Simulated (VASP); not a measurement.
Input of a VASP 6.6.1 run:

The input INCAR:

```
SYSTEM = SnP5
ALGO     = Normal         ! electronic algorithm
EDIFF    = 1E-6           ! SCF threshold, eV
ENCUT    = 500            ! plane-wave cutoff, eV
GGA      = PE             ! functional
GGA_COMPAT= .FALSE.      
ISIF     = 2              ! what is computed and relaxed
ISMEAR   = 0              ! smearing method
LASPH    = .TRUE.         ! aspherical terms in the spheres
LCHARG   = .FALSE.        ! write CHGCAR
LREAL    = .FALSE.        ! projectors in reciprocal space
LWAVE    = .FALSE.        ! write WAVECAR
NBANDS   = 28             ! bands
NELM     = 120            ! most SCF steps
PREC     = Accurate       ! precision mode
SIGMA    = 0.1            ! smearing width, eV
```

Contents of KPOINTS:

```
k-points
0
G
  4 4 4
  0 0 0
```

Contents of POSCAR:

```
SnP5
1.0
    0.0000000000      3.7901521725      3.7901521725
    3.7901521725      0.0000000000      3.7901521725
    3.7901521725      3.7901521725      0.0000000000
Sn P
1 5
Direct
    0.0000000000      0.0000000000      0.0000000000
    0.6092085241      0.1723744277      0.6092085241
    0.2500000000      0.2500000000      0.2500000000
    0.1723744277      0.6092085241      0.6092085241
    0.6092085241      0.6092085241      0.6092085241
    0.6092085241      0.6092085241      0.1723744277
```

Potentials or basis: VASP PAW PBE potentials, release 64 (Sn_d, P).

Launch:

```bash
$ cat potpaw_PBE.64/Sn_d/POTCAR potpaw_PBE.64/P/POTCAR > POTCAR
$ mpirun -np 1 vasp_std > vasp.out
```

**Question.** Estimate the band gap on the k mesh.

**Answer.** Zero (an odd number of electrons rules out a gap without spin polarisation).

**Question.** Estimate the pressure.

**Answer.** 0.0 GPa.

Forces in eV/Å, atoms in the order of the input:
```
Sn   0.000  0.000  0.000
P    0.023 -0.023  0.023
P    0.000  0.000  0.000
P   -0.023  0.023  0.023
P   -0.023 -0.023 -0.023
P    0.023  0.023 -0.023
```

Caveat: spin-orbit coupling is left out, which moves the levels of the heavy elements; an odd number of electrons without spin polarisation forces a metal; a magnetic or distorted state may lie lower.

The PBE single point behind this (6 atoms in its input) took 50 s on one MPI rank of virtual AMD Turin. The host was shared, so the time is rough.
